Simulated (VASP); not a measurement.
# Ta4S7 (a cell with a defect) in VASP: further runs

Ta4S7 (a cell with a defect) is run at these levels: LDA; tasks: single point.

Everything below comes from runs of VASP 6.6.1. Logs are shortened: lines on timing, memory, paths and dates and some standing lists are left out, and cuts for length are marked.

**1. The cell of the first run**

The cell holds a defect, 11 atoms: a = 6.556 Å, b = 11.356 Å, c = 6.556 Å, α = 85.83°, β = 60.22°, γ = 94.17°.

**2. Single point, LDA**

Input file INCAR:

```
SYSTEM = Ta4S7
ALGO = Normal
EDIFF = 1E-6
ENCUT = 520
ISIF = 2
ISMEAR = -1
LASPH = .True.
LCHARG = .False.
LREAL = .False.
LWAVE = .False.
NBANDS = 54
NELM = 80
PREC = Accurate
SIGMA = 0.1
```

Input file KPOINTS:

```
k-points
0
Gamma
  3 2 3
  0 0 0
```

Input file POSCAR:

```
Ta4S7
1.0
   -3.2888460000      5.6718380000      0.0000000000
    1.6444230000      0.0000000000     11.2358110000
    3.2888460000      5.6718380000      0.0000000000
Ta S
4 7
Direct
    0.4581887935      0.0035333453      0.4679526090
    0.4710380174     -0.0149706149      0.9787905919
    0.9649832692     -0.0272999430      0.4833315452
    0.9720266995      0.0050160153      0.9565937936
    0.3887178021      0.1404212833     -0.2052257842
    0.1023948977      0.8585746058      0.1600431339
    0.1334195912      0.1371148019      0.5651030041
    0.1034348772      0.8522986013      0.6799150703
    0.6733031776      0.1374668015      0.1059821264
    0.6155189105      0.8597866233      0.1829848549
    0.5859776720      0.8570117457      0.6755960895
```

Potentials or basis: VASP PAW LDA potentials, release 64 (Ta_pv, S).

Started as:

```bash
$ cat potpaw_LDA.64/Ta_pv/POTCAR potpaw_LDA.64/S/POTCAR > POTCAR
$ mpirun -np 1 vasp_std > vasp.out
```

OUTCAR:

```text
SYSTEM = Ta4S7
   EDIFF = 1E-6
   ENCUT = 520
   ISIF = 2
   ISMEAR = -1
   LASPH = .True.
   LREAL = .False.
   NELM = 80
   PREC = Accurate

 ion  position               nearest neighbor table
   1  0.458  0.004  0.468-   9 2.40  10 2.45   8 2.48  11 2.52   7 2.55   5 2.61   3 3.18   2 3.19
                             4 3.21   4 3.37   2 3.38   3 3.42
   2  0.471  0.985  0.979-   5 2.31   6 2.39  11 2.39  10 2.43   9 2.53   1 3.19   4 3.21   3 3.28
                             3 3.31   4 3.37   1 3.38
   3  0.965  0.973  0.483-   7 2.33   8 2.33   6 2.38  11 2.38   4 3.17   1 3.18   2 3.28   2 3.31
                             1 3.42   4 3.42
   4  0.972  0.005  0.957-   9 2.41  10 2.45   8 2.48   6 2.51   7 2.54   5 2.69   3 3.17   2 3.21
                             1 3.21   1 3.37   2 3.37   3 3.42
   5  0.389  0.140  0.795-   2 2.31   1 2.61   4 2.69   7 2.75
   6  0.102  0.859  0.160-   3 2.38   2 2.39   4 2.51
   7  0.133  0.137  0.565-   3 2.33   4 2.54   1 2.55   5 2.75
   8  0.103  0.852  0.680-   3 2.33   1 2.48   4 2.48
   9  0.673  0.137  0.106-   1 2.40   4 2.41   2 2.53
  10  0.616  0.860  0.183-   2 2.43   1 2.45   4 2.45
  11  0.586  0.857  0.676-   3 2.38   2 2.39   1 2.52

  LATTYP: Found a base centered monoclinic cell.
 ALAT       =     6.5776920000
 B/A-ratio  =     1.7245678271
 C/A-ratio  =     1.7263667274
 COS(beta)  =    -0.1448128002

  Lattice vectors:

 A1 = (  -3.2888460000,   5.6718380000,   0.0000000000)
 A2 = (  -3.2888460000,  -5.6718380000,   0.0000000000)
 A3 = (   1.6444230000,   0.0000000000,  11.2358110000)

Analysis of symmetry for initial positions (statically):
=====================================================================
 Subroutine PRICEL returns:
 Original cell was already a primitive cell.

 Routine SETGRP: Setting up the symmetry group for a
 base centered monoclinic supercell.

 Subroutine GETGRP returns: Found  1 space group operations
 (whereof  1 operations were pure point group operations)
 out of a pool of  4 trial point group operations.

The static configuration has the point symmetry C_1 .

Analysis of symmetry for dynamics (positions and initial velocities):
=====================================================================
 Subroutine PRICEL returns:
 Original cell was already a primitive cell.

 Routine SETGRP: Setting up the symmetry group for a
 base centered monoclinic supercell.

 Subroutine GETGRP returns: Found  1 space group operations
 (whereof  1 operations were pure point group operations)
 out of a pool of  4 trial point group operations.

The dynamic configuration has the point symmetry C_1 .

 Subroutine INISYM returns: Found  1 space group operations
 (whereof  1 operations are pure point group operations),
 and found     1 'primitive' translations

----------------------------------------------------------------------------------------

                                     Primitive cell

  volume of cell :     419.1812

  direct lattice vectors                    reciprocal lattice vectors
    -3.288846000  5.671838000  0.000000000    -0.152029010  0.088154845  0.022250285
     1.644423000  0.000000000 11.235811000     0.000000000  0.000000000  0.089001141
     3.288846000  5.671838000  0.000000000     0.152029010  0.088154845 -0.022250285

  length of vectors
     6.556390341 11.355508612  6.556390341     0.177141671  0.089001141  0.177141671

  position of ions in fractional coordinates (direct lattice)
     0.458188793  0.003533345  0.467952609
     0.471038017  0.985029385  0.978790592
     0.964983269  0.972700057  0.483331545
     0.972026699  0.005016015  0.956593794
     0.388717802  0.140421283  0.794774216
     0.102394898  0.858574606  0.160043134
     0.133419591  0.137114802  0.565103004
     0.103434877  0.852298601  0.679915070
     0.673303178  0.137466801  0.105982126
     0.615518911  0.859786623  0.182984855
     0.585977672  0.857011746  0.675596089

  ion indices of the primitive-cell ions
   primitive index   ion index
                 1           1
                 2           2
                 3           3
                 4           4
                 5           5
                 6           6
                 7           7
                 8           8
                 9           9
                10          10
                11          11

----------------------------------------------------------------------------------------

 KPOINTS: k-points

Automatic generation of k-mesh.
 Grid dimensions read from file:
 generate k-points for:    3    2    3

 Generating k-lattice:

  Cartesian coordinates                     Fractional coordinates (reciprocal lattice)
    -0.050676337  0.029384948  0.007416762     0.333333333 -0.000000000 -0.000000000
     0.000000000  0.000000000  0.044500571     0.000000000  0.500000000  0.000000000
     0.050676337  0.029384948 -0.007416762    -0.000000000  0.000000000  0.333333333

  Length of vectors
     0.059047224  0.044500571  0.059047224

  Shift w.r.t. Gamma in fractional coordinates (k-lattice)
     0.000000000  0.000000000  0.000000000

 Subroutine IBZKPT returns following result:
 ===========================================

 Found     10 irreducible k-points:

 Following reciprocal coordinates:
            Coordinates               Weight
  0.000000  0.000000  0.000000      1.000000
  0.333333  0.000000 -0.000000      2.000000
 -0.000000  0.000000  0.333333      2.000000
  0.000000  0.500000  0.000000      1.000000
  0.333333  0.500000 -0.000000      2.000000
 -0.000000  0.500000  0.333333      2.000000
  0.333333  0.000000  0.333333      2.000000
 -0.333333  0.000000  0.333333      2.000000
  0.333333  0.500000  0.333333      2.000000
 -0.333333  0.500000  0.333333      2.000000
   k-points           NKPTS =     10   k-points in BZ     NKDIM =     10   number of bands    NBANDS=     54
   number of dos      NEDOS =    301   number of ions     NIONS =     11
   total plane-waves  NPLWV = 210000
   dimension x,y,z NGX =    50 NGY =   84 NGZ =   50
   dimension x,y,z NGXF=   100 NGYF=  168 NGZF=  100
   ions per type =               4   7
   NGX,Y,Z   is equivalent  to a cutoff of  12.68, 12.30, 12.68 a.u.
   NGXF,Y,Z  is equivalent  to a cutoff of  25.36, 24.60, 25.36 a.u.
 SYSTEM =  Ta4S7
   PREC   = accura    normal or accurate (medium, high low for compatibility)
   ISTART =      0    job   : 0-new  1-cont  2-samecut
   ICHARG =      2    charge: 1-file 2-atom 10-const
   ISPIN  =      1    spin polarized calculation?
   LNONCOLLINEAR =      F non collinear calculations
   LSORBIT =      F    spin-orbit coupling
   LASPH  =      T    aspherical Exc in radial PAW
   ENCUT  =  520.0 eV  38.22 Ry    6.18 a.u.  12.19 21.11 12.19*2*pi/ulx,y,z
   NELM   =     80;   NELMIN=  2; NELMDL= -5     # of ELM steps
   EDIFF  = 0.1E-05   stopping-criterion for ELM
   LREAL  =      F    real-space projection
   EDIFFG = 0.1E-04   stopping-criterion for IOM
   NSW    =      0    number of steps for IOM
   IBRION =     -1    ionic relax: 0-MD 1-quasi-New 2-CG
   NFREE  =      0    steps in history (QN), initial steepest desc. (CG)
   ISIF   =      2    stress and relaxation
   ISYM   =      2    0-nonsym 1-usesym 2-fastsym
   POTIM  = 0.5000    time-step for ionic-motion
   TEBEG  =    0.0;   TEEND  =   0.0 temperature during run
   PSTRESS=    0.0 pullay stress
   NELECT =      86.0000    total number of electrons
   NUPDOWN=      -1.0000    fix difference up-down
   EMIN   =  10.00;   EMAX   =-10.00  energy-range for DOS
   EFERMI =   0.00;   METHOD = LEGACY
   ISMEAR =    -1;   SIGMA  =   0.10  broadening in eV -4-tet -1-fermi 0-gaus
   EFERMI_NEDOS =   21; number of points for ismear=-14 and -15
   IALGO  =     38    algorithm
   IMIX   =      4    mixing-type and parameters
     AMIX     =   0.40;   BMIX     =  1.00
     AMIX_MAG =   1.60;   BMIX_MAG =  1.00
  volume/ion in A,a.u.               =      38.11       257.16
  Fermi-wavevector in a.u.,A,eV,Ry     =   0.965548  1.824621 12.684471  0.932282
  Thomas-Fermi vector in A             =   2.095274
   LORBIT       =      0    0 simple, 1 ext, 2 COOP (PROOUT), +10 PAW based schemes
   GGA     = CA    functional components
   LHFCALC =     F    Hartree Fock is set to
   AEXX    =    0.0000 exact exchange contribution
   IVDW    =     0    specifies the selected vdW correction
   LEPSILON=     F    determine dielectric tensor
   LRPA    =     F    only Hartree local field effects (RPA)
 non-spin polarized calculation
  energy-cutoff  :      520.00
  volume of cell :      419.18
 maximum number of plane-waves:     11307
 NGX is ok and might be reduce to    50
   NGX = 25   NGY = 43   NGZ = 25

 number of electron      86.0000001 magnetization

 Free energy of the ion-electron system (eV)
  ---------------------------------------------------
  ext. energy  EPLUGINS =         0.00000000
  ---------------------------------------------------
  free energy    TOTEN  =       -93.18925012 eV

  energy without entropy =      -93.00115684  energy(sigma->0) =      -93.09520348

 E-fermi :   0.0037     XC(G=0):  -6.3958

 val. band max:       -0.0048314534   @ k =   0.0000   0.5000   0.0000
 cond. band min:       0.1280193121   @ k =  -0.3333   0.0000   0.3333
 fundamental gap:      0.1328507654
 Fermi energy:         0.0036893620

 k-point     1 :       0.0000    0.0000    0.0000
  band No.  band energies     occupation
      1     -35.0370      2.00000
      2     -34.9805      2.00000
      3     -34.8795      2.00000
      4     -34.8388      2.00000
      5     -34.7997      2.00000
      6     -34.7126      2.00000
[... 46 lines left out ...]
     53       3.4904      0.00000
     54       3.6317      0.00000
[... 511 lines left out ...]
     53       3.0621      0.00000
     54       3.2378      0.00000

------------------------ aborting loop because EDIFF is reached ----------------------------------------

  FORCE on cell =-STRESS in cart. coord.  units (eV):
  Direction    XX          YY          ZZ          XY          YZ          ZX
  --------------------------------------------------------------------------------------
  -------------------------------------------------------------------------------------
  Total       -7.1724830     -5.1000972      0.4113477      0.3475242      0.1331892      0.2560986
  in kB      -27.4143740    -19.4933849      1.5722365      1.3282929      0.5090704      0.9788497
  external PRESSURE =     -15.1118408 kB  Pullay stress =       0.0000000 kB

 VOLUME and BASIS-vectors are now :
 -----------------------------------------------------------------------------
  energy-cutoff  :      520.00
  volume of cell :      419.18
      direct lattice vectors                 reciprocal lattice vectors
    -3.288846000  5.671838000  0.000000000    -0.152029010  0.088154845  0.022250285
     1.644423000  0.000000000 11.235811000     0.000000000  0.000000000  0.089001141
     3.288846000  5.671838000  0.000000000     0.152029010  0.088154845 -0.022250285

 POSITION                                       TOTAL-FORCE (eV/Angst)
 -----------------------------------------------------------------------------------
      0.03792      5.25292      0.03970         0.006377     -0.003764      0.008241
      3.28973      8.22319     11.06760         0.051945      0.021762      0.007688
      0.01545      8.21461     10.92907        -0.032134     -0.027050      0.000867
     -0.04251     10.93882      0.05636         0.024437      0.025952     -0.010984
      1.56637      6.71257      1.57775         0.081072      0.010798      0.055981
      1.60146      1.48851      9.64678        -0.025081     -0.023975     -0.049512
      1.64521      3.96191      1.54060        -0.005739      0.018061      0.053313
      3.29749      4.44303      9.57627        -0.017999     -0.016859     -0.035698
     -1.63978      4.41998      1.54455        -0.021430      0.002539      0.046020
     -0.00869      4.52898      9.66040        -0.029468      0.001353     -0.054141
      1.70403      7.15544      9.62922        -0.031980     -0.008817     -0.021775
 -----------------------------------------------------------------------------------
    total drift:                               -0.000264     -0.000080     -0.000086

  FREE ENERGIE OF THE ION-ELECTRON SYSTEM (eV)
  ---------------------------------------------------
  free  energy   TOTEN  =       -93.1892501177 eV

  energy  without entropy=      -93.0011568380  energy(sigma->0) =      -93.09520348
```

Wall time 5.6 min (1 thread of Intel Xeon Platinum 8488C (Sapphire Rapids), shared host); peak memory 0.46 GiB.

What came out:

- Free energy: -93.1893 eV
- Pressure: -1.5 GPa
- Largest force: 0.099 eV/Å
- Band gap on the k mesh: 0.13 eV

Forces in eV/Å, atoms in the order of the input:
```
Ta   0.006 -0.004  0.008
Ta   0.052  0.022  0.008
Ta  -0.032 -0.027  0.001
Ta   0.024  0.026 -0.011
S    0.081  0.011  0.056
S   -0.025 -0.024 -0.050
S   -0.006  0.018  0.053
S   -0.018 -0.017 -0.036
S   -0.021  0.003  0.046
S   -0.029  0.001 -0.054
S   -0.032 -0.009 -0.022
```

Stress tensor (GPa, compression positive):
```
-2.74  0.13  0.10
 0.13 -1.95  0.05
 0.10  0.05  0.16
```

Caveat: spin-orbit coupling is left out, which moves the levels of the heavy elements.

**3. Single point, LDA**

Input file INCAR:

```
SYSTEM = Ta4S7
  PREC = Accurate
  ENCUT = 520
  EDIFF = 1E-6
  ISMEAR = -1
  SIGMA = 0.1
  LREAL = .False.
  LASPH = .True.
  NELM = 60
  ALGO = Normal
  ISIF = 2
  LWAVE = .False.
  LCHARG = .True.
  GGA = CA
  LELF = .True.
  LVHAR = .True.
  NBANDS = 54
```

Input file KPOINTS:

```
Automatic mesh
0
Gamma
  3 2 3
  0 0 0
```

Input file POSCAR:

```
Ta4S7
1.0
   -3.2888460000      5.6718380000      0.0000000000
    1.6444230000      0.0000000000     11.2358110000
    3.2888460000      5.6718380000      0.0000000000
Ta S
4 7
Direct
    0.4558818549     -0.0026007023      0.4643847324
    0.4751697186     -0.0153680050      0.9794941840
    0.9527578063     -0.0184582137      0.4839627065
    0.9684428483      0.0009899597      0.9568494467
    0.4855520614      0.1397287655     -0.2771890933
    0.1018276371      0.8667820240      0.1617966061
    0.1410624676      0.1360855928      0.5731148414
    0.0958840527      0.8548020254      0.6710842563
    0.6704384551      0.1347131062      0.1060935967
    0.6181832580      0.8549147009      0.1740297777
    0.5863911051      0.8571479175      0.6744849989
```

Potentials or basis: VASP PAW LDA potentials, release 64 (Ta_pv, S).

Started as:

```bash
$ cat potpaw_LDA.64/Ta_pv/POTCAR potpaw_LDA.64/S/POTCAR > POTCAR
$ mpirun -np 1 vasp_std > vasp.out
```

Run time: 5 min. Hardware: 1 thread of Intel Xeon Platinum 8488C (Sapphire Rapids), shared host; peak memory 0.46 GiB.

It converged, with:

| Property | Result |
| --- | --- |
| Free energy | -93.1653 eV |
| Pressure | -0.9 GPa |
| Largest force | 0.278 eV/Å |
| Band gap on the k mesh | 0.15 eV |

Forces on the atoms (eV/Å):
```
Ta   0.062  0.007 -0.023
Ta   0.044  0.036 -0.009
Ta   0.057 -0.071  0.083
Ta   0.024  0.004 -0.025
S   -0.273  0.043  0.030
S    0.034 -0.008  0.004
S    0.021  0.062  0.035
S    0.023 -0.029 -0.031
S    0.009 -0.009  0.049
S   -0.020 -0.024 -0.069
S    0.019 -0.012 -0.043
```

Stress tensor (GPa, compression positive):
```
-2.22  0.40 -0.19
 0.40 -0.62  0.11
-0.19  0.11  0.11
```

Levels at points of the mesh, in eV from the valence-band top:
```
           k point  band 41  band 42  band 43  band 44  band 45  band 46
(0.00, 0.00, 0.00)    -0.52    -0.34     0.00     0.58     1.01     1.24
(0.00, 0.50, 0.00)    -0.52    -0.34     0.00     0.59     1.01     1.24
```

Caveat: spin-orbit coupling is left out, which moves the levels of the heavy elements.

**4. Single point, LDA**

Input file INCAR:

```
SYSTEM = Ta4S7
PREC = Accurate ; ENCUT = 520
EDIFF = 1E-6 ; ISMEAR = -1
SIGMA = 0.1 ; LREAL = .FALSE.
LASPH = .TRUE. ; NELM = 80
ALGO = Normal ; ISIF = 2
LWAVE = .FALSE. ; LCHARG = .FALSE.
GGA = CA ; NBANDS = 54
```

Input file KPOINTS:

```
Automatic mesh
0
G
  3 2 3
  0 0 0
```

Input file POSCAR:

```
Ta4S7
1.0
   -3.2888460000      5.6718380000      0.0000000000
    1.6444230000      0.0000000000     11.2358110000
    3.2888460000      5.6718380000      0.0000000000
Ta S
4 7
Direct
    0.4572708537     -0.0059216909      0.4645368566
    0.4869664744     -0.0159269322      0.9689670343
    0.9357477167     -0.0096650789      0.4942945377
    0.9581743926     -0.0037787214      0.9510821835
    0.5774507977      0.1350497085     -0.3412744471
    0.1025844411      0.8816744069      0.1616660541
    0.1524456390      0.1350357353      0.5786514057
    0.0937667066      0.8551501979      0.6631452504
    0.6695005151      0.1339599785      0.1019589307
    0.6145819922      0.8509955356      0.1699382991
    0.5856897301      0.8519481148      0.6721787069
```

Started as:

```bash
$ cat potpaw_LDA.64/Ta_pv/POTCAR potpaw_LDA.64/S/POTCAR > POTCAR
$ mpirun -np 1 vasp_std > vasp.out
```

Run time: 4.7 min. Hardware: 1 thread of Intel Xeon Platinum 8488C (Sapphire Rapids), shared host; peak memory 0.46 GiB.

The run converged. Its results:

```yaml
Free_energy: -93.7909 eV
Pressure: -0.3 GPa
Largest_force: 1.346 eV/Å
Band_gap_on_the_k_mesh: zero (filled and empty bands touch)
```

Forces in eV/Å, atoms in the order of the input:
```
Ta   0.116  0.024 -0.103
Ta  -0.046  0.013  0.002
Ta   0.410 -0.121  0.283
Ta   0.146 -0.225 -0.123
S   -1.274  0.421 -0.102
S    0.194  0.006  0.389
S    0.072  0.264  0.014
S    0.086 -0.154 -0.030
S    0.095 -0.071  0.028
S    0.108 -0.111 -0.162
S    0.093 -0.046 -0.197
```

Stress tensor (GPa, compression positive):
```
-0.99  0.16 -0.94
 0.16  0.11  0.56
-0.94  0.56 -0.03
```

Levels at points of the mesh, in eV from the Fermi level:
```csv
k point,band 39,band 40,band 41,band 42,band 43,band 44,band 45,band 46,band 47,band 48
"(0.00, 0.00, 0.00)",-1.77,-1.60,-0.61,-0.47,-0.41,0.31,0.57,1.36,1.51,2.83
"(0.00, 0.50, 0.00)",-1.77,-1.60,-0.61,-0.47,-0.41,0.31,0.58,1.36,1.51,2.83
```

Caveat: the k points lie up to 0.37 Å⁻¹ apart; spin-orbit coupling is left out, which moves the levels of the heavy elements.

**5. The runs side by side**

| cell | gap on the mesh (eV) | pressure (GPa) | largest force (eV/Å) |
| --- | --- | --- | --- |
| as given, atomic positions A | 0.13 | -1.5 | 0.10 |
| as given, atomic positions B | 0.15 | -0.9 | 0.28 |
| as given, atomic positions C | none | -0.3 | 1.35 |

Alike in all rows: task single point; level LDA; potentials or basis VASP PAW LDA potentials, release 64 (Ta_pv, S); no spin polarisation; k mesh 3 × 2 × 3; cutoff (eV) 520; smearing fermi-dirac 0.1 eV.

Caveats: some runs use coarse meshes; spin-orbit coupling is left out, which moves the levels of the heavy elements.

Total energies depend on the potentials used, so only differences within one code and one set of settings carry meaning.

The gap in the log of VASP goes by the Fermi energy; the results here count the filled bands.